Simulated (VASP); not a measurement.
# In (P6/mmm) in VASP: further runs

The runs below take In through relaxation of cell and atoms, with LDA.

Program: VASP 6.6.1. These are calculated values, not measurements. Logs are shortened: lines on timing, memory, paths and dates and some standing lists are left out, and cuts for length are marked.

**1. The cell of the first run**

Symmetry: P6/mmm, No. 191, hexagonal system. The conventional cell has a = 2.331 Å, b = 2.331 Å, c = 2.191 Å, α = 90.00°, β = 90.00°, γ = 120.00°. Within 2.9 Å of In (site symmetry 6/mmm) lie 8 In at 2.19 to 2.33 Å.

This isn't the form of In at room conditions, which is tetragonal.

**2. Relaxation of cell and atoms, LDA, target pressure 410 GPa, at which the enthalpy is minimised**

Contents of INCAR:

```
ALGO = Normal
EDIFF = 1E-7
EDIFFG = -0.005
ENCUT = 600
IBRION = 2
ISIF = 3
ISMEAR = -1
LASPH = T
LCHARG = F
LREAL = F
LWAVE = F
NELM = 60
NSW = 60
PREC = Accurate
PSTRESS = 4100.0
SIGMA = 0.08
```

Contents of KPOINTS:

```
k-points
0
Gamma
  19 19 17
```

Contents of POSCAR:

```
In
1.0
    2.3311906455      0.0000000000      0.0000000000
   -1.1655953227      2.0188703200      0.0000000000
    0.0000000000      0.0000000000      2.1913192067
In
1
Direct
    0.0000000000      0.0000000000      0.0000000000
```

Potentials or basis: VASP PAW LDA potentials, release 64 (In_d).

The run is started by

```sh
$ cat potpaw_LDA.64/In_d/POTCAR > POTCAR
$ mpirun -np 1 vasp_std > vasp.out
```

OUTCAR:

```text
EDIFF = 1E-7
   EDIFFG = -0.005
   ENCUT = 600
   IBRION = 2
   ISIF = 3
   ISMEAR = -1
   LASPH = T
   LREAL = F
   NELM = 60
   NSW = 60
   PREC = Accurate
   PSTRESS = 4100.0

 ion  position               nearest neighbor table
   1  0.000  0.000  0.000-

  LATTYP: Found a hexagonal cell.
 ALAT       =     2.3311906455
 C/A-ratio  =     0.9400000000

  Lattice vectors:

 A1 = (   2.3311906455,   0.0000000000,   0.0000000000)
 A2 = (  -1.1655953227,   2.0188703200,   0.0000000000)
 A3 = (   0.0000000000,   0.0000000000,   2.1913192067)

Analysis of symmetry for initial positions (statically):
=====================================================================
 Subroutine PRICEL returns:
 Original cell was already a primitive cell.

 Routine SETGRP: Setting up the symmetry group for a
 hexagonal supercell.

 Subroutine GETGRP returns: Found 24 space group operations
 (whereof 24 operations were pure point group operations)
 out of a pool of 24 trial point group operations.

The static configuration has the point symmetry D_6h.

Analysis of symmetry for dynamics (positions and initial velocities):
=====================================================================
 Subroutine PRICEL returns:
 Original cell was already a primitive cell.

 Routine SETGRP: Setting up the symmetry group for a
 hexagonal supercell.

 Subroutine GETGRP returns: Found 24 space group operations
 (whereof 24 operations were pure point group operations)
 out of a pool of 24 trial point group operations.

The dynamic configuration has the point symmetry D_6h.

 Subroutine INISYM returns: Found 24 space group operations
 (whereof 24 operations are pure point group operations),
 and found     1 'primitive' translations

----------------------------------------------------------------------------------------

                                     Primitive cell

  volume of cell :      10.3132

  direct lattice vectors                    reciprocal lattice vectors
     2.331190645  0.000000000  0.000000000     0.428965345  0.247663258  0.000000000
    -1.165595323  2.018870320  0.000000000     0.000000000  0.495326515  0.000000000
     0.000000000  0.000000000  2.191319207     0.000000000  0.000000000  0.456346112

  length of vectors
     2.331190645  2.331190645  2.191319207     0.495326515  0.495326515  0.456346112

  position of ions in fractional coordinates (direct lattice)
     0.000000000  0.000000000  0.000000000

  ion indices of the primitive-cell ions
   primitive index   ion index
                 1           1

----------------------------------------------------------------------------------------

 KPOINTS: k-points

Automatic generation of k-mesh.
 Grid dimensions read from file:
 generate k-points for:   19   19   17

 Generating k-lattice:

  Cartesian coordinates                     Fractional coordinates (reciprocal lattice)
     0.022577123  0.013034908  0.000000000     0.052631579  0.000000000  0.000000000
     0.000000000  0.026069817  0.000000000     0.000000000  0.052631579  0.000000000
     0.000000000  0.000000000  0.026843889     0.000000000  0.000000000  0.058823529

  Length of vectors
     0.026069817  0.026069817  0.026843889

  Shift w.r.t. Gamma in fractional coordinates (k-lattice)
     0.000000000  0.000000000  0.000000000

 Subroutine IBZKPT returns following result:
 ===========================================

 Found    360 irreducible k-points:

 Following reciprocal coordinates:
            Coordinates               Weight
  0.000000  0.000000  0.000000      1.000000
  0.052632 -0.000000  0.000000      6.000000
  0.105263 -0.000000  0.000000      6.000000
  0.157895  0.000000  0.000000      6.000000
  0.210526 -0.000000  0.000000      6.000000
  0.263158 -0.000000  0.000000      6.000000
[... 16 lines left out ...]
  0.263158  0.105263  0.000000     12.000000
  0.315789  0.105263  0.000000     12.000000
 [... further k-points ...]
   k-points           NKPTS =    360   k-points in BZ     NKDIM =    360   number of bands    NBANDS=     10
   number of dos      NEDOS =    301   number of ions     NIONS =      1
   total plane-waves  NPLWV =   7200
   dimension x,y,z NGX =    20 NGY =   20 NGZ =   18
   dimension x,y,z NGXF=    40 NGYF=   40 NGZF=   36
   ions per type =               1
   NGX,Y,Z   is equivalent  to a cutoff of  14.26, 14.26, 13.66 a.u.
   NGXF,Y,Z  is equivalent  to a cutoff of  28.53, 28.53, 27.31 a.u.
 SYSTEM =  unknown system
   PREC   = accura    normal or accurate (medium, high low for compatibility)
   ISTART =      0    job   : 0-new  1-cont  2-samecut
   ICHARG =      2    charge: 1-file 2-atom 10-const
   ISPIN  =      1    spin polarized calculation?
   LNONCOLLINEAR =      F non collinear calculations
   LSORBIT =      F    spin-orbit coupling
   LASPH  =      T    aspherical Exc in radial PAW
   ENCUT  =  600.0 eV  44.10 Ry    6.64 a.u.   4.66  4.66  4.38*2*pi/ulx,y,z
   NELM   =     60;   NELMIN=  2; NELMDL= -5     # of ELM steps
   EDIFF  = 0.1E-06   stopping-criterion for ELM
   LREAL  =      F    real-space projection
   EDIFFG = -.5E-02   stopping-criterion for IOM
   NSW    =     60    number of steps for IOM
   IBRION =      2    ionic relax: 0-MD 1-quasi-New 2-CG
   NFREE  =      1    steps in history (QN), initial steepest desc. (CG)
   ISIF   =      3    stress and relaxation
   ISYM   =      2    0-nonsym 1-usesym 2-fastsym
   POTIM  = 0.5000    time-step for ionic-motion
   TEBEG  =    0.0;   TEEND  =   0.0 temperature during run
   PSTRESS= 4100.0 pullay stress
   NELECT =      13.0000    total number of electrons
   NUPDOWN=      -1.0000    fix difference up-down
   EMIN   =  10.00;   EMAX   =-10.00  energy-range for DOS
   EFERMI =   0.00;   METHOD = LEGACY
   ISMEAR =    -1;   SIGMA  =   0.08  broadening in eV -4-tet -1-fermi 0-gaus
   EFERMI_NEDOS =   21; number of points for ismear=-14 and -15
   IALGO  =     38    algorithm
   IMIX   =      4    mixing-type and parameters
     AMIX     =   0.40;   BMIX     =  1.00
     AMIX_MAG =   1.60;   BMIX_MAG =  1.00
  volume/ion in A,a.u.               =      10.31        69.60
  Fermi-wavevector in a.u.,A,eV,Ry     =   1.768447  3.341880 42.550915  3.127404
  Thomas-Fermi vector in A             =   2.835632
   LORBIT       =      0    0 simple, 1 ext, 2 COOP (PROOUT), +10 PAW based schemes
   GGA     = CA    functional components
   LHFCALC =     F    Hartree Fock is set to
   AEXX    =    0.0000 exact exchange contribution
   IVDW    =     0    specifies the selected vdW correction
   LEPSILON=     F    determine dielectric tensor
   LRPA    =     F    only Hartree local field effects (RPA)
 conjugate gradient relaxation of ions
 non-spin polarized calculation
  energy-cutoff  :      600.00
  volume of cell :       10.31
 maximum number of plane-waves:       363
 NGX is ok and might be reduce to    20

--------------------------------------- Ionic step        1  -------------------------------------------

 number of electron      12.9999999 magnetization

 Free energy of the ion-electron system (eV)
  ---------------------------------------------------
  ext. energy  EPLUGINS =         0.00000000
  ---------------------------------------------------
  free energy    TOTEN  =         5.21328476 eV

  energy without entropy =        5.21937651  energy(sigma->0) =        5.21633064

------------------------ aborting loop because EDIFF is reached ----------------------------------------

  FORCE on cell =-STRESS in cart. coord.  units (eV):
  Direction    XX          YY          ZZ          XY          YZ          ZX
  --------------------------------------------------------------------------------------
  -------------------------------------------------------------------------------------
  Total       27.1091258     27.1091258     30.1471984      0.0000000      0.0000000     -0.0000000
  in kB     4211.4750712   4211.4750709   4683.4477665      0.0000001      0.0000000     -0.0000000
  external PRESSURE =     268.7993029 kB  Pullay stress =    4100.0000000 kB
[... 90 lines left out ...]
  FREE ENERGIE OF THE ION-ELECTRON SYSTEM (eV)
  ---------------------------------------------------
  free  energy   TOTEN  =         4.4542026175 eV

  energy  without entropy=        4.4596714019  energy(sigma->0) =        4.45693701

  enthalpy is  TOTEN    =        31.5760432592 eV   P V=       27.1218406417

[... ionic steps 4 to 8 ...]

--------------------------------------- Ionic step        9  -------------------------------------------

 number of electron      13.0000004 magnetization

------------------------ aborting loop because EDIFF is reached ----------------------------------------

  FORCE on cell =-STRESS in cart. coord.  units (eV):
  Direction    XX          YY          ZZ          XY          YZ          ZX
  --------------------------------------------------------------------------------------
  -------------------------------------------------------------------------------------
  Total       26.8409099     26.8409099     26.8599886      0.0000000      0.0000000      0.0000000
  in kB     4098.0628113   4098.0628108   4100.9757404      0.0000002      0.0000000      0.0000000
  external PRESSURE =      -0.9662125 kB  Pullay stress =    4100.0000000 kB
[... 59 lines left out ...]
  enthalpy is  TOTEN    =        31.5705018892 eV   P V=       26.8417514837

--------------------------------------- Ionic step       11  -------------------------------------------

 number of electron      13.0000004 magnetization

 Free energy of the ion-electron system (eV)
  ---------------------------------------------------
  ext. energy  EPLUGINS =         0.00000000
  ---------------------------------------------------
  free energy    TOTEN  =         4.71930567 eV

  energy without entropy =        4.72477026  energy(sigma->0) =        4.72203797

 E-fermi :  24.9219     XC(G=0): -15.6642

 val. band max:       24.9128508017   @ k =   0.3158   0.1579   0.4118
 cond. band min:      24.9511002575   @ k =   0.3684   0.2632   0.4118
 fundamental gap:      0.0382494558
 Fermi energy:        24.9218658486

 k-point     1 :       0.0000    0.0000    0.0000
  band No.  band energies     occupation
      1       3.1344      2.00000
      2       5.2360      2.00000
      3       5.7305      2.00000
      4       5.7305      2.00000
      5       8.8536      2.00000
      6       8.8536      2.00000
      7      35.0121      0.00000
      8      35.4493      0.00000
      9      42.7724      0.00000
     10      42.7724      0.00000
[... 287 lines left out ...]
 k-point    24 :       0.3158    0.1053    0.0000
  band No.  band energies     occupation
      1       3.8319      2.00000
      2       4.6715      2.00000
      3       7.3095      2.00000
      4       7.8592      2.00000
      5       8.4025      2.00000
      6      12.8149      2.00000
      7      25.3556      0.00880
      8      31.6830      0.00000
      9      39.8002      0.00000
     10      42.8181      0.00000

 [... further k-points ...]

------------------------ aborting loop because EDIFF is reached ----------------------------------------

  FORCE on cell =-STRESS in cart. coord.  units (eV):
  Direction    XX          YY          ZZ          XY          YZ          ZX
  --------------------------------------------------------------------------------------
  -------------------------------------------------------------------------------------
  Total       26.8530868     26.8530868     26.8556705      0.0000000      0.0000000      0.0000000
  in kB     4100.2910297   4100.2910291   4100.6855416      0.0000002      0.0000000      0.0000000
  external PRESSURE =       0.4225335 kB  Pullay stress =    4100.0000000 kB
[... 16 lines left out ...]
  FREE ENERGIE OF THE ION-ELECTRON SYSTEM (eV)
  ---------------------------------------------------
  free  energy   TOTEN  =         4.7193056709 eV

  energy  without entropy=        4.7247702642  energy(sigma->0) =        4.72203797

  enthalpy is  TOTEN    =        31.5704865371 eV   P V=       26.8511808662

 reached required accuracy - stopping structural energy minimisation
```

Run time: 7.4 min. Hardware: 1 thread of Oxide Virtual Turin-like, shared host; peak memory 0.14 GiB.

What came out:

| Quantity | Value |
| --- | --- |
| Free energy | 4.7193 eV |
| Relaxed volume | 10.49 Å³/atom |
| Relaxed cell | a = 2.329 Å, b = 2.329 Å, c = 2.233 Å, α = 90.00°, β = 90.00°, γ = 120.00° |
| Space group after relaxing (to 0.1 Å) | P6/mmm (No. 191) |
| Energy change on relaxing (the run minimises the enthalpy) | -494.0 meV/atom |
| Ionic steps | 11 |
| Pressure after relaxing | 410.0 GPa |
| Band gap on the k mesh | zero (an odd number of electrons rules out a gap without spin polarisation) |

The path:
```
step  energy change (eV)  largest force (eV/Å)  pressure (GPa)  volume (Å³)
   1              0.0000                0.0000          436.88        10.31
   2             -4.5332                0.0000          188.02        13.04
   3             -0.7591                0.0000          395.34        10.60
   4             -0.6103                0.0000          403.46        10.54
   5              0.3936                0.0000          457.66        10.20
   6             -0.4962                0.0000          409.96        10.49
   7             -0.4986                0.0000          409.77        10.49
   8             -0.4735                0.0000          411.16        10.48
   9             -0.4964                0.0000          409.90        10.49
  10             -0.4845                0.0000          410.55        10.49
  11             -0.4940                0.0000          410.04        10.49
```

Final structure:
```
In
1.0
     2.32934    0.00000    0.00000
    -1.16467    2.01726    0.00000
     0.00000    0.00000    2.23303
In
1
Direct
  0.00000 0.00000 0.00000
```

Levels at points of the mesh, in eV from the Fermi level:
```
           k point  band 3  band 4  band 5  band 6  band 7  band 8  band 9  band 10
(0.00, 0.00, 0.00)  -19.19  -19.19  -16.07  -16.07   10.09   10.53   17.85    17.85
```

Caveat: the cell is relaxed towards a set pressure, so the run minimises the enthalpy, not the energy; spin-orbit coupling is left out, which moves the levels of the heavy elements.

**3. Relaxation of cell and atoms, LDA, target pressure 410 GPa, at which the enthalpy is minimised**

This run uses another cell than the first one, of 10.45 Å³/atom.

Contents of INCAR:

```
SYSTEM = In
ALGO = Normal
EDIFF = 1E-7
EDIFFG = -0.005
ENCUT = 600
GGA = CA
IBRION = 2
ISIF = 3
ISMEAR = -1
LASPH = .TRUE.
LCHARG = .FALSE.
LREAL = .FALSE.
LWAVE = .FALSE.
NELM = 80
NSW = 32
PREC = Accurate
PSTRESS = 4100.0
SIGMA = 0.08
```

Contents of KPOINTS:

```
k-points
0
G
  19 19 17
  0 0 0
```

Contents of POSCAR:

```
In
1.0
    2.3264157926      0.0000000000      0.0000000000
   -1.1632078963      2.0147351762      0.0000000000
    0.0000000000      0.0000000000      2.2296377588
In
1
Direct
    0.0000000000      0.0000000000      0.0000000000
```

Potentials or basis: VASP PAW LDA potentials, release 64 (In_d).

The run is started by

```sh
$ cat potpaw_LDA.64/In_d/POTCAR > POTCAR
$ mpirun -np 1 vasp_std > vasp.out
```

Wall time 3.6 min (1 thread of Oxide Virtual Turin-like, shared host); peak memory 0.13 GiB.

The run converged. Its results:

* Free energy: 4.7187 eV
* Relaxed volume: 10.49 Å³/atom
* Relaxed cell: a = 2.329 Å, b = 2.329 Å, c = 2.233 Å, α = 90.00°, β = 90.00°, γ = 120.00°
* Space group after relaxing (to 0.1 Å): P6/mmm (No. 191)
* Energy change on relaxing (the run minimises the enthalpy): -109.3 meV/atom
* Ionic steps: 6
* Pressure after relaxing: 410.0 GPa
* Band gap on the k mesh: zero (an odd number of electrons rules out a gap without spin polarisation)

The path:
| step | energy change (eV) | largest force (eV/Å) | pressure (GPa) | volume (Å³) |
| --- | --- | --- | --- | --- |
| 1 | 0.0000 | 0.0000 | 416.10 | 10.45 |
| 2 | -1.4375 | 0.0000 | 337.47 | 11.06 |
| 3 | -0.1137 | 0.0000 | 409.76 | 10.49 |
| 4 | -0.1095 | 0.0000 | 410.04 | 10.49 |
| 5 | -0.1088 | 0.0000 | 410.05 | 10.49 |
| 6 | -0.1093 | 0.0000 | 410.01 | 10.49 |

Final structure:
```
In
1.0
     2.32933    0.00000    0.00000
    -1.16467    2.01726    0.00000
     0.00000    0.00000    2.23309
In
1
Direct
  0.00000 0.00000 0.00000
```

Levels at points of the mesh, in eV from the Fermi level:
| k point | band 4 | band 5 | band 6 | band 7 | band 8 | band 9 |
| --- | --- | --- | --- | --- | --- | --- |
| (0.00, 0.00, 0.00) | -19.19 | -16.07 | -16.07 | 10.09 | 10.53 | 17.85 |

Caveat: the cell is relaxed towards a set pressure, so the run minimises the enthalpy, not the energy; spin-orbit coupling is left out, which moves the levels of the heavy elements.

[end of part 1 of 2]

The gap in the log of VASP goes by the Fermi energy; the results here count the filled bands.